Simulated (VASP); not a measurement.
# Ga2SiS (P-6m2) in VASP: a series of runs

Ga2SiS is run at these levels: PBE; tasks: relaxation of cell and atoms, single point.

Program: VASP 6.6.1. These are calculated values, not measurements. Logs are shortened: lines on timing, memory, paths and dates and some standing lists are left out, and cuts for length are marked.

## Step 1: The cell of the first run

The structure is hexagonal, space group P-6m2 (No. 187). The conventional cell has a = 4.824 Å, b = 4.824 Å, c = 4.031 Å, α = 90.00°, β = 90.00°, γ = 120.00°. Within 2.8 Å of Ga (site symmetry -6m2) lie 2 Ga at 2.02 Å and 3 S at 2.79 Å. Ga (site symmetry -6m2) has 2 Ga at 2.02 Å and 3 Si at 2.79 Å within 2.8 Å. Si (site symmetry -6m2) has 9 Ga at 2.79 to 3.44 Å and 6 S at 3.44 Å within 3.7 Å. S (site symmetry -6m2) has 9 Ga at 2.79 to 3.44 Å and 6 Si at 3.44 Å within 3.7 Å.

The cell was generated, and may not be a known phase.

## Step 2: Relaxation of cell and atoms, PBE

INCAR

```
  PREC = Accurate
  ENCUT = 500
  EDIFF = 1E-7
  ISMEAR = 0
  SIGMA = 0.15
  LREAL = F
  LASPH = T
  NELM = 120
  ALGO = Normal
  ISIF = 3
  LWAVE = F
  LCHARG = F
  GGA = PE
  IBRION = 2
  NSW = 36
  EDIFFG = -0.08
  GGA_COMPAT = F
  NELMIN = 4
```

KPOINTS

```
Automatic mesh
0
Gamma
  4 4 4
```

POSCAR

```
Ga2SiS
1.0
    4.8244153800      0.0000000000      0.0000000000
   -2.4122076900      4.1780662800      0.0000000000
    0.0000000000      0.0000000000      4.0310933400
Ga Si S
2 1 1
Direct
    0.0000000000      0.0000000000      0.5000000000
    0.0000000000      0.0000000000      0.0000000000
    0.6666666700      0.3333333300      0.0000000000
    0.3333333300      0.6666666700      0.5000000000
```

Potentials or basis: VASP PAW PBE potentials, release 64 (Ga_d, Si, S).

Started as:

```sh
> cat potpaw_PBE.64/Ga_d/POTCAR potpaw_PBE.64/Si/POTCAR potpaw_PBE.64/S/POTCAR > POTCAR
> mpirun -np 1 vasp_std > vasp.out
```

OUTCAR:

```text
PREC = Accurate
   ENCUT = 500
   EDIFF = 1E-7
   ISMEAR = 0
   LREAL = F
   LASPH = T
   NELM = 120
   ISIF = 3
   GGA = PE
   IBRION = 2
   NSW = 36
   EDIFFG = -0.08
   NELMIN = 4

 ion  position               nearest neighbor table
   1  0.000  0.000  0.500-   2 2.02   2 2.02   4 2.79   4 2.79   4 2.79
   2  0.000  0.000  0.000-   1 2.02   1 2.02   3 2.79   3 2.79   3 2.79
   3  0.667  0.333  0.000-   2 2.79   2 2.79   2 2.79
   4  0.333  0.667  0.500-   1 2.79   1 2.79   1 2.79

  LATTYP: Found a hexagonal cell.
 ALAT       =     4.8244153800
 C/A-ratio  =     0.8355610001

  Lattice vectors:

 A1 = (   4.8244153800,   0.0000000000,   0.0000000000)
 A2 = (  -2.4122076900,   4.1780662800,   0.0000000000)
 A3 = (   0.0000000000,   0.0000000000,   4.0310933400)

Analysis of symmetry for initial positions (statically):
=====================================================================
 Subroutine PRICEL returns:
 Original cell was already a primitive cell.

 Routine SETGRP: Setting up the symmetry group for a
 hexagonal supercell.

 Subroutine GETGRP returns: Found 12 space group operations
 (whereof 12 operations were pure point group operations)
 out of a pool of 24 trial point group operations.

The static configuration has the point symmetry D_3h.

Analysis of symmetry for dynamics (positions and initial velocities):
=====================================================================
 Subroutine PRICEL returns:
 Original cell was already a primitive cell.

 Routine SETGRP: Setting up the symmetry group for a
 hexagonal supercell.

 Subroutine GETGRP returns: Found 12 space group operations
 (whereof 12 operations were pure point group operations)
 out of a pool of 24 trial point group operations.

The dynamic configuration has the point symmetry D_3h.

 Subroutine INISYM returns: Found 12 space group operations
 (whereof 12 operations are pure point group operations),
 and found     1 'primitive' translations

----------------------------------------------------------------------------------------

                                     Primitive cell

  volume of cell :      81.2536

  direct lattice vectors                    reciprocal lattice vectors
     4.824415380  0.000000000  0.000000000     0.207279001  0.119672587  0.000000000
    -2.412207690  4.178066280  0.000000000     0.000000000  0.239345174  0.000000000
     0.000000000  0.000000000  4.031093340     0.000000000  0.000000000  0.248071656

  length of vectors
     4.824415380  4.824415382  4.031093340     0.239345174  0.239345174  0.248071656

  position of ions in fractional coordinates (direct lattice)
     0.000000000  0.000000000  0.500000000
     0.000000000  0.000000000  0.000000000
     0.666666670  0.333333330  0.000000000
     0.333333330  0.666666670  0.500000000

  ion indices of the primitive-cell ions
   primitive index   ion index
                 1           1
                 2           2
                 3           3
                 4           4

----------------------------------------------------------------------------------------

 KPOINTS: Automatic mesh

Automatic generation of k-mesh.
 Grid dimensions read from file:
 generate k-points for:    4    4    4

 Generating k-lattice:

  Cartesian coordinates                     Fractional coordinates (reciprocal lattice)
     0.051819750  0.029918147  0.000000000     0.250000000  0.000000000  0.000000000
     0.000000000  0.059836293  0.000000000     0.000000000  0.250000000  0.000000000
     0.000000000  0.000000000  0.062017914     0.000000000  0.000000000  0.250000000

  Length of vectors
     0.059836293  0.059836293  0.062017914

  Shift w.r.t. Gamma in fractional coordinates (k-lattice)
     0.000000000  0.000000000  0.000000000

 Subroutine IBZKPT returns following result:
 ===========================================

 Found     12 irreducible k-points:

 Following reciprocal coordinates:
            Coordinates               Weight
  0.000000  0.000000  0.000000      1.000000
  0.250000  0.000000  0.000000      6.000000
  0.500000  0.000000  0.000000      3.000000
  0.250000  0.250000  0.000000      6.000000
  0.000000  0.000000  0.250000      2.000000
  0.250000  0.000000  0.250000     12.000000
  0.500000  0.000000  0.250000      6.000000
  0.250000  0.250000  0.250000     12.000000
  0.000000  0.000000  0.500000      1.000000
  0.250000  0.000000  0.500000      6.000000
  0.500000  0.000000  0.500000      3.000000
  0.250000  0.250000  0.500000      6.000000
   k-points           NKPTS =     12   k-points in BZ     NKDIM =     12   number of bands    NBANDS=     22
   number of dos      NEDOS =    301   number of ions     NIONS =      4
   total plane-waves  NPLWV =  38880
   dimension x,y,z NGX =    36 NGY =   36 NGZ =   30
   dimension x,y,z NGXF=    72 NGYF=   72 NGZF=   60
   ions per type =               2   1   1
   NGX,Y,Z   is equivalent  to a cutoff of  12.41, 12.41, 12.37 a.u.
   NGXF,Y,Z  is equivalent  to a cutoff of  24.81, 24.81, 24.74 a.u.
 SYSTEM =  unknown system
   PREC   = accura    normal or accurate (medium, high low for compatibility)
   ISTART =      0    job   : 0-new  1-cont  2-samecut
   ICHARG =      2    charge: 1-file 2-atom 10-const
   ISPIN  =      1    spin polarized calculation?
   LNONCOLLINEAR =      F non collinear calculations
   LSORBIT =      F    spin-orbit coupling
   LASPH  =      T    aspherical Exc in radial PAW
   ENCUT  =  500.0 eV  36.75 Ry    6.06 a.u.   8.80  8.80  7.35*2*pi/ulx,y,z
   NELM   =    120;   NELMIN=  4; NELMDL= -5     # of ELM steps
   EDIFF  = 0.1E-06   stopping-criterion for ELM
   LREAL  =      F    real-space projection
   EDIFFG = -.8E-01   stopping-criterion for IOM
   NSW    =     36    number of steps for IOM
   IBRION =      2    ionic relax: 0-MD 1-quasi-New 2-CG
   NFREE  =      1    steps in history (QN), initial steepest desc. (CG)
   ISIF   =      3    stress and relaxation
   ISYM   =      2    0-nonsym 1-usesym 2-fastsym
   POTIM  = 0.5000    time-step for ionic-motion
   TEBEG  =    0.0;   TEEND  =   0.0 temperature during run
   PSTRESS=    0.0 pullay stress
   NELECT =      36.0000    total number of electrons
   NUPDOWN=      -1.0000    fix difference up-down
   EMIN   =  10.00;   EMAX   =-10.00  energy-range for DOS
   EFERMI =   0.00;   METHOD = LEGACY
   ISMEAR =     0;   SIGMA  =   0.15  broadening in eV -4-tet -1-fermi 0-gaus
   EFERMI_NEDOS =   21; number of points for ismear=-14 and -15
   IALGO  =     38    algorithm
   IMIX   =      4    mixing-type and parameters
     AMIX     =   0.40;   BMIX     =  1.00
     AMIX_MAG =   1.60;   BMIX_MAG =  1.00
  volume/ion in A,a.u.               =      20.31       137.08
  Fermi-wavevector in a.u.,A,eV,Ry     =   1.248039  2.358451 21.192442  1.557601
  Thomas-Fermi vector in A             =   2.382143
   LORBIT       =      0    0 simple, 1 ext, 2 COOP (PROOUT), +10 PAW based schemes
   GGA     = PE    functional components
   LHFCALC =     F    Hartree Fock is set to
   AEXX    =    0.0000 exact exchange contribution
   IVDW    =     0    specifies the selected vdW correction
   LEPSILON=     F    determine dielectric tensor
   LRPA    =     F    only Hartree local field effects (RPA)
 conjugate gradient relaxation of ions
 non-spin polarized calculation
 Gauss-broadening in eV      SIGMA  =   0.15
  energy-cutoff  :      500.00
  volume of cell :       81.25
 maximum number of plane-waves:      2079
 NGX is ok and might be reduce to    36

--------------------------------------- Ionic step        1  -------------------------------------------

 number of electron      35.9999990 magnetization

 Free energy of the ion-electron system (eV)
  ---------------------------------------------------
  ext. energy  EPLUGINS =         0.00000000
  ---------------------------------------------------
  free energy    TOTEN  =       -11.21843113 eV

  energy without entropy =      -11.19707407  energy(sigma->0) =      -11.20775260

 E-fermi :   4.7729     XC(G=0): -10.0505

 val. band max:        4.7146449453   @ k =   0.2500   0.0000   0.0000
 cond. band min:       4.8444946128   @ k =   0.2500   0.0000   0.0000
 fundamental gap:      0.1298496675
 Fermi energy:         4.7729485901

 k-point     1 :       0.0000    0.0000    0.0000
  band No.  band energies     occupation
      1     -12.1089      2.00000
      2     -11.1152      2.00000
      3     -11.1152      2.00000
      4     -10.4416      2.00000
      5     -10.4416      2.00000
      6     -10.1950      2.00000
[... 362 lines left out ...]
  energy  without entropy=      -13.7316685834  energy(sigma->0) =      -13.75119391

--------------------------------------- Ionic step        3  -------------------------------------------

 number of electron      35.9999943 magnetization

 E-fermi :   3.2654     XC(G=0):  -9.1889

 val. band max:        3.2621110967   @ k =   0.2500   0.0000   0.0000
 cond. band min:       3.3258797677   @ k =   0.2500   0.2500   0.2500
 fundamental gap:      0.0637686710
 Fermi energy:         3.2654039892

 k-point     1 :       0.0000    0.0000    0.0000
  band No.  band energies     occupation
      1     -11.6492      2.00000
      2     -11.4853      2.00000
      3     -11.4853      2.00000
      4     -11.4807      2.00000
      5     -11.4807      2.00000
      6     -11.0587      2.00000
[... 320 lines left out ...]
  FREE ENERGIE OF THE ION-ELECTRON SYSTEM (eV)
  ---------------------------------------------------
  free  energy   TOTEN  =       -13.7802050706 eV

  energy  without entropy=      -13.7401899907  energy(sigma->0) =      -13.76019753

[... ionic steps 4 to 8 ...]

--------------------------------------- Ionic step        9  -------------------------------------------

 number of electron      35.9999945 magnetization

------------------------ aborting loop because EDIFF is reached ----------------------------------------

  FORCE on cell =-STRESS in cart. coord.  units (eV):
  Direction    XX          YY          ZZ          XY          YZ          ZX
  --------------------------------------------------------------------------------------
  -------------------------------------------------------------------------------------
  Total        0.8740448      0.8740448      0.6058659      0.0000000      0.0000000      0.0000000
  in kB       16.6453475     16.6453475     11.5381360      0.0000000      0.0000000      0.0000000
  external PRESSURE =      14.9429437 kB  Pullay stress =       0.0000000 kB
[... 61 lines left out ...]
  energy  without entropy=      -14.2532351702  energy(sigma->0) =      -14.27226621

--------------------------------------- Ionic step       11  -------------------------------------------

 number of electron      35.9999918 magnetization

 Free energy of the ion-electron system (eV)
  ---------------------------------------------------
  ext. energy  EPLUGINS =         0.00000000
  ---------------------------------------------------
  free energy    TOTEN  =       -14.29318805 eV

  energy without entropy =      -14.25539521  energy(sigma->0) =      -14.27429163

 E-fermi :   4.3419     XC(G=0):  -9.6920

 val. band max:        4.3400554400   @ k =   0.0000   0.0000   0.5000
 cond. band min:       4.5654664769   @ k =   0.2500   0.0000   0.2500
 fundamental gap:      0.2254110369
 Fermi energy:         4.3419446004

 k-point     1 :       0.0000    0.0000    0.0000
  band No.  band energies     occupation
      1     -10.9505      2.00000
      2     -10.8043      2.00000
      3     -10.8043      2.00000
      4     -10.7327      2.00000
      5     -10.7327      2.00000
      6     -10.0802      2.00000
[... 320 lines left out ...]
  FREE ENERGIE OF THE ION-ELECTRON SYSTEM (eV)
  ---------------------------------------------------
  free  energy   TOTEN  =       -14.2931880507 eV

  energy  without entropy=      -14.2553952145  energy(sigma->0) =      -14.27429163

 reached required accuracy - stopping structural energy minimisation
```

Run time: 4.9 min. Hardware: 1 thread of Intel Xeon 8259CL, shared host; peak memory 0.21 GiB.

What came out:

```
Free energy                           : -14.2932 eV
Relaxed volume                        : 21.60 Å³/atom
Relaxed cell                          : a = 4.177 Å, b = 4.177 Å, c = 5.717 Å, α = 90.00°, β = 90.00°, γ = 120.00°
Space group after relaxing (to 0.1 Å) : P-6m2 (No. 187)
Energy gained by relaxing             : 768.7 meV/atom
Ionic steps                           : 11
Pressure after relaxing               : 0.0 GPa
Band gap on the k mesh                : zero (bands 18 and 19 overlap by 0.71 eV)
```

Step by step:
```tsv
step	energy change (eV)	largest force (eV/Å)	pressure (GPa)	volume (Å³)
1	0.0000	0.0000	12.11	81.25
2	-2.5523	0.0000	-5.20	97.28
3	-2.5618	0.0000	-5.30	97.72
4	-2.9456	0.0000	-1.33	87.23
5	-2.9978	0.0000	0.64	83.55
6	-3.0005	0.0000	2.05	81.76
7	-3.0019	0.0000	1.51	82.42
8	-3.0497	0.0000	1.43	83.33
9	-3.0644	0.0000	1.49	84.13
10	-3.0729	0.0000	-0.59	87.41
11	-3.0748	0.0000	0.00	86.40
```

Final structure:
```
CELL_PARAMETERS angstrom
4.17744 0.00000 0.00000
-2.08872 3.61777 0.00000
0.00000 0.00000 5.71709
ATOMIC_POSITIONS crystal
Ga 0.00000 0.00000 0.50000
Ga 0.00000 0.00000 0.00000
Si 0.66667 0.33333 0.00000
S 0.33333 0.66667 0.50000
```

Caveat: the k points lie up to 0.43 Å⁻¹ apart in the final cell, too coarse for converged energies and pressures of a metal; a cell axis changed by over 15 % at a fixed basis, so the end point is rough.

## Step 3: Single point, PBE

This run uses another cell than the first one, of 21.90 Å³/atom.

INCAR

```
SYSTEM = Ga2SiS
ALGO = Normal
EDIFF = 1E-6
ENCUT = 500
GGA = PE
GGA_COMPAT = .False.
ISIF = 2
ISMEAR = 0
LASPH = .True.
LCHARG = .False.
LREAL = .False.
LWAVE = .False.
NBANDS = 26
NELM = 120
PREC = Accurate
SIGMA = 0.15
```

KPOINTS

```
k-points
0
Gamma
  4 4 4
  0 0 0
```

POSCAR

```
Ga2SiS
1.0
    4.1660722068      0.0000000000      0.0000000000
   -2.0830361034      3.6079243651      0.0000000000
    0.0000000000      0.0000000000      5.8284427324
Ga Si S
2 1 1
Direct
    0.0000000000      0.0000000000      0.5000000000
    0.0000000000      0.0000000000      0.0000000000
    0.6666666667      0.3333333333      0.0000000000
    0.3333333333      0.6666666667      0.5000000000
```

Potentials or basis: VASP PAW PBE potentials, release 64 (Ga_d, Si, S).

Started as:

```sh
> cat potpaw_PBE.64/Ga_d/POTCAR potpaw_PBE.64/Si/POTCAR potpaw_PBE.64/S/POTCAR > POTCAR
> mpirun -np 1 vasp_std > vasp.out
```

OUTCAR:

```text
SYSTEM = Ga2SiS
   EDIFF = 1E-6
   ENCUT = 500
   GGA = PE
   ISIF = 2
   ISMEAR = 0
   LASPH = .True.
   LREAL = .False.
   NELM = 120
   PREC = Accurate

 ion  position               nearest neighbor table
   1  0.000  0.000  0.500-   4 2.41   4 2.41   4 2.41   2 2.91   2 2.91
   2  0.000  0.000  0.000-   3 2.41   3 2.41   3 2.41   1 2.91   1 2.91
   3  0.667  0.333  0.000-   2 2.41   2 2.41   2 2.41
   4  0.333  0.667  0.500-   1 2.41   1 2.41   1 2.41

  LATTYP: Found a hexagonal cell.
 ALAT       =     4.1660722068
 C/A-ratio  =     1.3990258553

  Lattice vectors:

 A1 = (   4.1660722068,   0.0000000000,   0.0000000000)
 A2 = (  -2.0830361034,   3.6079243651,   0.0000000000)
 A3 = (   0.0000000000,   0.0000000000,   5.8284427324)

Analysis of symmetry for initial positions (statically):
=====================================================================
 Subroutine PRICEL returns:
 Original cell was already a primitive cell.

 Routine SETGRP: Setting up the symmetry group for a
 hexagonal supercell.

[... 153 lines left out ...]
  free energy    TOTEN  =       -14.32421826 eV

  energy without entropy =      -14.28708743  energy(sigma->0) =      -14.30565285

 E-fermi :   4.2219     XC(G=0):  -9.6235

 val. band max:        4.1942838132   @ k =   0.5000   0.0000   0.0000
 cond. band min:       4.2474584515   @ k =   0.0000   0.0000   0.5000
 fundamental gap:      0.0531746383
 Fermi energy:         4.2218589166

 k-point     1 :       0.0000    0.0000    0.0000
  band No.  band energies     occupation
      1     -11.0983      2.00000
      2     -10.9515      2.00000
      3     -10.9515      2.00000
      4     -10.8782      2.00000
      5     -10.8782      2.00000
      6     -10.2052      2.00000
[... 337 lines left out ...]
     25      10.5004      0.00000
     26      10.8896      0.00000

------------------------ aborting loop because EDIFF is reached ----------------------------------------

  FORCE on cell =-STRESS in cart. coord.  units (eV):
  Direction    XX          YY          ZZ          XY          YZ          ZX
  --------------------------------------------------------------------------------------
  -------------------------------------------------------------------------------------
  Total       -0.0674317     -0.0674317     -0.0249147      0.0000000      0.0000000      0.0000000
  in kB       -1.2332127     -1.2332127     -0.4556476      0.0000000      0.0000000      0.0000000
  external PRESSURE =      -0.9740244 kB  Pullay stress =       0.0000000 kB

 VOLUME and BASIS-vectors are now :
 -----------------------------------------------------------------------------
  energy-cutoff  :      500.00
  volume of cell :       87.61
      direct lattice vectors                 reciprocal lattice vectors
     4.166072207  0.000000000  0.000000000     0.240034246  0.138583836  0.000000000
    -2.083036103  3.607924365  0.000000000     0.000000000  0.277167673  0.000000000
     0.000000000  0.000000000  5.828442732     0.000000000  0.000000000  0.171572416

 POSITION                                       TOTAL-FORCE (eV/Angst)
 -----------------------------------------------------------------------------------
      0.00000      0.00000      2.91422         0.000000      0.000000      0.000000
      0.00000      0.00000      0.00000         0.000000     -0.000000      0.000000
      2.08304      1.20264      0.00000         0.000000     -0.000000      0.000000
     -0.00000      2.40528      2.91422        -0.000000     -0.000000      0.000000
 -----------------------------------------------------------------------------------
    total drift:                               -0.000000      0.000000      0.000000

  FREE ENERGIE OF THE ION-ELECTRON SYSTEM (eV)
  ---------------------------------------------------
  free  energy   TOTEN  =       -14.3242182605 eV

  energy  without entropy=      -14.2870874317  energy(sigma->0) =      -14.30565285
```

stdout:

```text
POSCAR found type information on POSCAR GaSiS
 POSCAR found :  3 types and       4 ions
 scaLAPACK will be used
 LDA part: xc-table for (Slater+PW92), standard interpolation
 POSCAR, INCAR and KPOINTS ok, starting setup
 FFT: planning ... GRIDC
 FFT: planning ... GRID_SOFT
 FFT: planning ... GRID
 WAVECAR not read
 entering main loop
```

Wall time 22 s (1 thread of Intel Xeon (Emerald Rapids), shared host); peak memory 0.2 GiB.

Results:

```yaml
Free_energy: -14.3242 eV
Pressure: -0.1 GPa
Band_gap_on_the_k_mesh: zero (bands 18 and 19 overlap by 0.65 eV)
```

Levels at points of the mesh, in eV from the Fermi level:
| k point | band 16 | band 17 | band 18 | band 19 | band 20 | band 21 |
| --- | --- | --- | --- | --- | --- | --- |
| (0.00, 0.00, 0.00) | -2.41 | -0.12 | -0.12 | 0.49 | 1.29 | 3.71 |
| (0.50, 0.00, 0.00) | -2.78 | -1.43 | -1.07 | -0.03 | 1.54 | 2.31 |
| (0.00, 0.00, 0.50) | -2.62 | 0.03 | 0.03 | 0.27 | 0.94 | 3.09 |
| (0.50, 0.00, 0.50) | -2.03 | -1.38 | -0.96 | 0.74 | 1.70 | 3.56 |

Caveat: the k points lie up to 0.44 Å⁻¹ apart, too coarse for converged energies and pressures of a metal.

The gap in the log of VASP goes by the Fermi energy; the results here count the filled bands.